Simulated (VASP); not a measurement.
## InSb: single point with PBE

The system is InSb.

```
In Sb
1.0
     0.00000    3.27951    3.27951
     3.27951    0.00000    3.27951
     3.27951    3.27951    0.00000
In Sb
1 1
Direct
  0.00000 0.00000 0.00000
  0.25000 0.25000 0.25000
```

```yaml
Program: VASP 6.6.1
Task: single point
Functional: PBE
Potentials_or_basis: VASP PAW PBE potentials, release 64 (In_d, Sb)
Cutoff: 500 eV
k_mesh: 6 × 6 × 6
Occupations: fermi-dirac, width 0.02 eV
Spin: no spin polarisation
```

```
Pressure               : 1.4 GPa
Band gap on the k mesh : zero (filled and empty bands touch)
```

Levels at points of the mesh, in eV from the Fermi level:
```
           k point  band 7  band 8  band 9  band 10  band 11  band 12
(0.00, 0.00, 0.00)   -0.41   -0.01   -0.01    -0.01     2.95     2.95
(0.50, 0.00, 0.00)   -5.47   -0.97   -0.97     0.46     3.79     3.79
(0.50, 0.50, 0.00)   -5.78   -2.16   -2.16     1.33     1.39     7.92
```

It took 17 s on 1 thread of Intel Xeon 8481C, on a shared host, peak memory 0.21 GiB.

Caveat: semilocal functionals underestimate gaps, and a narrow one can read as zero; spin-orbit coupling is left out, which moves the levels of the heavy elements.
